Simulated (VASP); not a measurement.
# NiSO in VASP: single point with PBE

Aim: the single point of NiSO with PBE.

Everything below comes from runs of VASP 6.6.1. Logs are shortened: lines on timing, memory, paths and dates and some standing lists are left out, and cuts for length are marked.

### 1 The cell of the first run

The cell holds a slab with vacuum, 3 atoms: a = 3.414 Å, b = 3.414 Å, c = 29.097 Å, α = 90.00°, β = 90.00°, γ = 120.00°.

### 2 Single point, PBE

File INCAR:

```
PREC = Accurate
ENCUT = 520
EDIFF = 1E-7
ISMEAR = 0
SIGMA = 0.01
LREAL = F
LASPH = T
NELM = 100
ALGO = Normal
ISIF = 2
LWAVE = F
LCHARG = T
LDIPOL = T
IDIPOL = 3
DIPOL = 0.5 0.5 0.309
GGA = PE
LELF = T
LVHAR = T
LVACPOTAV = T
NBANDS = 18
```

File KPOINTS:

```
regular mesh
0
Gamma
  12 12 1
```

File POSCAR:

```
NiSO
1.0
    3.4144144047      0.0000000000      0.0000000000
   -1.7072072024      2.9569696135      0.0000000000
    0.0000000000      0.0000000000     29.0965856008
Ni O S
1 1 1
Direct
    0.3333333333      0.6666666667      0.3093977121
    0.6666666667      0.3333333333      0.3383742404
    0.6666666667      0.3333333333      0.2801719777
```

Potentials or basis: VASP PAW PBE potentials, release 64 (Ni, O, S).

On the command line:

```console
cat potpaw_PBE.64/Ni/POTCAR potpaw_PBE.64/O/POTCAR potpaw_PBE.64/S/POTCAR > POTCAR
mpirun -np 1 vasp_std > vasp.out
```

OUTCAR:

```text
PREC = Accurate
   ENCUT = 520
   EDIFF = 1E-7
   ISMEAR = 0
   LREAL = F
   LASPH = T
   NELM = 100
   ISIF = 2
   GGA = PE

 ion  position               nearest neighbor table
   1  0.333  0.667  0.309-   2 2.14   2 2.14   2 2.14   3 2.15   3 2.15   3 2.15
   2  0.667  0.333  0.338-   3 1.69   1 2.14   1 2.14   1 2.14
   3  0.667  0.333  0.280-   2 1.69   1 2.15   1 2.15   1 2.15

  LATTYP: Found a hexagonal cell.
 ALAT       =     3.4144144047
 C/A-ratio  =     8.5216913216

  Lattice vectors:

 A1 = (   3.4144144047,   0.0000000000,   0.0000000000)
 A2 = (  -1.7072072024,   2.9569696135,   0.0000000000)
 A3 = (   0.0000000000,   0.0000000000,  29.0965856008)

Analysis of symmetry for initial positions (statically):
=====================================================================
 Subroutine PRICEL returns:
 Original cell was already a primitive cell.

 Routine SETGRP: Setting up the symmetry group for a
 hexagonal supercell.

 Subroutine GETGRP returns: Found  6 space group operations
 (whereof  6 operations were pure point group operations)
 out of a pool of 24 trial point group operations.

The static configuration has the point symmetry C_3v.

Analysis of symmetry for dynamics (positions and initial velocities):
=====================================================================
 Subroutine PRICEL returns:
 Original cell was already a primitive cell.

 Routine SETGRP: Setting up the symmetry group for a
 hexagonal supercell.

 Subroutine GETGRP returns: Found  6 space group operations
 (whereof  6 operations were pure point group operations)
 out of a pool of 24 trial point group operations.

The dynamic configuration has the point symmetry C_3v.

 Subroutine INISYM returns: Found  6 space group operations
 (whereof  6 operations are pure point group operations),
 and found     1 'primitive' translations

----------------------------------------------------------------------------------------

                                     Primitive cell

  volume of cell :     293.7684

  direct lattice vectors                    reciprocal lattice vectors
     3.414414405  0.000000000  0.000000000     0.292875990  0.169092032  0.000000000
    -1.707207202  2.956969614  0.000000000     0.000000000  0.338184064  0.000000000
     0.000000000  0.000000000 29.096585601     0.000000000  0.000000000  0.034368294

  length of vectors
     3.414414405  3.414414405 29.096585601     0.338184064  0.338184064  0.034368294

  position of ions in fractional coordinates (direct lattice)
     0.333333333  0.666666667  0.309397712
     0.666666667  0.333333333  0.338374240
     0.666666667  0.333333333  0.280171978

  ion indices of the primitive-cell ions
   primitive index   ion index
                 1           1
                 2           2
                 3           3

----------------------------------------------------------------------------------------

 KPOINTS: regular mesh

Automatic generation of k-mesh.
 Grid dimensions read from file:
 generate k-points for:   12   12    1

 Generating k-lattice:

  Cartesian coordinates                     Fractional coordinates (reciprocal lattice)
     0.024406333  0.014091003  0.000000000     0.083333333  0.000000000  0.000000000
     0.000000000  0.028182005  0.000000000     0.000000000  0.083333333  0.000000000
     0.000000000  0.000000000  0.034368294     0.000000000  0.000000000  1.000000000

  Length of vectors
     0.028182005  0.028182005  0.034368294

  Shift w.r.t. Gamma in fractional coordinates (k-lattice)
     0.000000000  0.000000000  0.000000000

 Subroutine IBZKPT returns following result:
 ===========================================

 Found     19 irreducible k-points:

 Following reciprocal coordinates:
            Coordinates               Weight
  0.000000  0.000000  0.000000      1.000000
  0.083333  0.000000  0.000000      6.000000
  0.166667  0.000000  0.000000      6.000000
  0.250000 -0.000000  0.000000      6.000000
  0.333333  0.000000  0.000000      6.000000
  0.416667  0.000000  0.000000      6.000000
[... 11 lines left out ...]
  0.333333  0.250000  0.000000     12.000000
  0.333333  0.333333  0.000000      2.000000
   k-points           NKPTS =     19   k-points in BZ     NKDIM =     19   number of bands    NBANDS=     18
   number of dos      NEDOS =    301   number of ions     NIONS =      3
   total plane-waves  NPLWV = 169344
   dimension x,y,z NGX =    28 NGY =   28 NGZ =  216
   dimension x,y,z NGXF=    56 NGYF=   56 NGZF=  432
   ions per type =               1   1   1
   NGX,Y,Z   is equivalent  to a cutoff of  13.63, 13.63, 12.34 a.u.
   NGXF,Y,Z  is equivalent  to a cutoff of  27.27, 27.27, 24.68 a.u.
 SYSTEM =  unknown system
   PREC   = accura    normal or accurate (medium, high low for compatibility)
   ISTART =      0    job   : 0-new  1-cont  2-samecut
   ICHARG =      2    charge: 1-file 2-atom 10-const
   ISPIN  =      1    spin polarized calculation?
   LNONCOLLINEAR =      F non collinear calculations
   LSORBIT =      F    spin-orbit coupling
   LASPH  =      T    aspherical Exc in radial PAW
   ENCUT  =  520.0 eV  38.22 Ry    6.18 a.u.   6.35  6.35 54.10*2*pi/ulx,y,z
   NELM   =    100;   NELMIN=  2; NELMDL= -5     # of ELM steps
   EDIFF  = 0.1E-06   stopping-criterion for ELM
   LREAL  =      F    real-space projection
   EDIFFG = 0.1E-05   stopping-criterion for IOM
   NSW    =      0    number of steps for IOM
   IBRION =     -1    ionic relax: 0-MD 1-quasi-New 2-CG
   NFREE  =      0    steps in history (QN), initial steepest desc. (CG)
   ISIF   =      2    stress and relaxation
   ISYM   =      2    0-nonsym 1-usesym 2-fastsym
   POTIM  = 0.5000    time-step for ionic-motion
   TEBEG  =    0.0;   TEEND  =   0.0 temperature during run
   PSTRESS=    0.0 pullay stress
   NELECT =      22.0000    total number of electrons
   NUPDOWN=      -1.0000    fix difference up-down
   EMIN   =  10.00;   EMAX   =-10.00  energy-range for DOS
   EFERMI =   0.00;   METHOD = LEGACY
   ISMEAR =     0;   SIGMA  =   0.01  broadening in eV -4-tet -1-fermi 0-gaus
   EFERMI_NEDOS =   21; number of points for ismear=-14 and -15
   IALGO  =     38    algorithm
   IMIX   =      4    mixing-type and parameters
     AMIX     =   0.40;   BMIX     =  1.00
     AMIX_MAG =   1.60;   BMIX_MAG =  1.00
  volume/ion in A,a.u.               =      97.92       660.82
  Fermi-wavevector in a.u.,A,eV,Ry     =   0.690050  1.304006  6.478676  0.476169
  Thomas-Fermi vector in A             =   1.771309
   LORBIT       =      0    0 simple, 1 ext, 2 COOP (PROOUT), +10 PAW based schemes
   GGA     = PE    functional components
   LHFCALC =     F    Hartree Fock is set to
   AEXX    =    0.0000 exact exchange contribution
   IVDW    =     0    specifies the selected vdW correction
   LEPSILON=     F    determine dielectric tensor
   LRPA    =     F    only Hartree local field effects (RPA)
 non-spin polarized calculation
 Gauss-broadening in eV      SIGMA  =   0.01
  energy-cutoff  :      520.00
  volume of cell :      293.77
 maximum number of plane-waves:      7959
 NGX is ok and might be reduce to    28
   NGX = 13   NGY = 13   NGZ =109

 dipolmoment           0.000000      0.000000     -0.000000 electrons x Angstroem

 number of electron      22.0000002 magnetization

 dipolmoment           0.000000      0.000000      0.093876 electrons x Angstroem

 Free energy of the ion-electron system (eV)
  ---------------------------------------------------
  ext. energy  EPLUGINS =         0.00000000
  ---------------------------------------------------
  free energy    TOTEN  =       -14.96478650 eV

  energy without entropy =      -14.96478650  energy(sigma->0) =      -14.96478650

 E-fermi :  -3.0703     XC(G=0):  -1.8558

 val. band max:       -3.1127730605   @ k =   0.0000   0.0000   0.0000
 cond. band min:      -2.7059863529   @ k =   0.3333   0.3333   0.0000
 fundamental gap:      0.4067867076
 Fermi energy:        -3.0702812777

 k-point     1 :       0.0000    0.0000    0.0000
  band No.  band energies     occupation
      1     -24.6740      2.00000
      2     -17.0058      2.00000
      3     -10.0083      2.00000
      4      -9.6598      2.00000
      5      -9.6598      2.00000
      6      -6.4986      2.00000
[... 10 lines left out ...]
     17       1.8445      0.00000
     18       2.1005      0.00000

 k-point     2 :       0.0833    0.0000    0.0000
  band No.  band energies     occupation
      1     -24.6533      2.00000
      2     -16.9664      2.00000
      3     -10.0437      2.00000
      4      -9.7003      2.00000
      5      -9.6354      2.00000
      6      -6.5508      2.00000
[... 10 lines left out ...]
     17       2.0028      0.00000
     18       2.2235      0.00000

 k-point     3 :       0.1667    0.0000    0.0000
  band No.  band energies     occupation
      1     -24.5961      2.00000
      2     -16.8534      2.00000
      3     -10.2460      2.00000
      4      -9.6910      2.00000
      5      -9.5666      2.00000
      6      -6.6851      2.00000
[... 10 lines left out ...]
     17       2.3843      0.00000
     18       2.5811      0.00000

 k-point     4 :       0.2500   -0.0000    0.0000
  band No.  band energies     occupation
      1     -24.5172      2.00000
      2     -16.6853      2.00000
      3     -10.5907      2.00000
      4      -9.5884      2.00000
      5      -9.4674      2.00000
      6      -6.8527      2.00000
[... 270 lines left out ...]
      4      -9.7853      2.00000
      5      -9.2939      2.00000
      6      -7.6797      2.00000
[... 10 lines left out ...]
     17       4.4507      0.00000
     18       4.5870      0.00000

 k-point    18 :       0.3333    0.2500    0.0000
  band No.  band energies     occupation
      1     -24.3284      2.00000
      2     -16.2110      2.00000
      3     -10.8471      2.00000
      4      -9.9888      2.00000
      5      -9.2446      2.00000
      6      -7.8163      2.00000
[... 10 lines left out ...]
     17       5.0108      0.00000
     18       5.2640      0.00000

 k-point    19 :       0.3333    0.3333    0.0000
  band No.  band energies     occupation
      1     -24.3177      2.00000
      2     -16.1816      2.00000
      3     -10.6360      2.00000
      4     -10.2692      2.00000
      5      -9.2279      2.00000
      6      -7.8825      2.00000
[... 10 lines left out ...]
     17       5.7334      0.00000
     18       5.9153      0.00000

------------------------ aborting loop because EDIFF is reached ----------------------------------------

  FORCE on cell =-STRESS in cart. coord.  units (eV):
  Direction    XX          YY          ZZ          XY          YZ          ZX
  --------------------------------------------------------------------------------------
  -------------------------------------------------------------------------------------
  Total        1.0523359      1.0523359      0.6052098     -0.0000000      0.0000000      0.0000000
  in kB        5.7393123      5.7393123      3.3007407     -0.0000000      0.0000000      0.0000000
  external PRESSURE =       4.9264551 kB  Pullay stress =       0.0000000 kB

 VOLUME and BASIS-vectors are now :
 -----------------------------------------------------------------------------
  energy-cutoff  :      520.00
  volume of cell :      293.77
      direct lattice vectors                 reciprocal lattice vectors
     3.414414405  0.000000000  0.000000000     0.292875990  0.169092032  0.000000000
    -1.707207202  2.956969614  0.000000000     0.000000000  0.338184064  0.000000000
     0.000000000  0.000000000 29.096585601     0.000000000  0.000000000  0.034368294

 POSITION                                       TOTAL-FORCE (eV/Angst)
 -----------------------------------------------------------------------------------
     -0.00000      1.97131      9.00242         0.000000     -0.000000     -0.036000
      1.70721      0.98566      9.84554        -0.000000      0.000000      0.395585
      1.70721      0.98566      8.15205        -0.000000      0.000000     -0.359585
 -----------------------------------------------------------------------------------
    total drift:                                0.000001     -0.000001     -0.000388

  FREE ENERGIE OF THE ION-ELECTRON SYSTEM (eV)
  ---------------------------------------------------
  free  energy   TOTEN  =       -14.9647865012 eV

  energy  without entropy=      -14.9647865012  energy(sigma->0) =      -14.96478650

 vacuum level on the upper side and lower side of the slab         2.314         0.631
```

Wall time 2.1 min (1 thread of Intel Xeon 6975P-C (Granite Rapids), shared host); peak memory 0.45 GiB.

What came out:

| Property | Result |
| --- | --- |
| Free energy | -14.9648 eV |
| Largest force | 0.396 eV/Å |
| Band gap on the k mesh | 0.41 eV, indirect (least direct gap 0.79 eV) |

Forces in eV/Å, atoms in the order of the input:
```
Ni   0.000  0.000 -0.036
O    0.000  0.000  0.396
S    0.000  0.000 -0.360
```

Levels at points of the mesh, in eV from the valence-band top:
```tsv
k point	band 9	band 10	band 11	band 12	band 13	band 14
(0.00, 0.00, 0.00)	-0.82	-0.82	0.00	0.91	0.91	3.05
(0.50, 0.00, 0.00)	-2.13	-1.61	-1.30	0.74	2.06	5.10
```
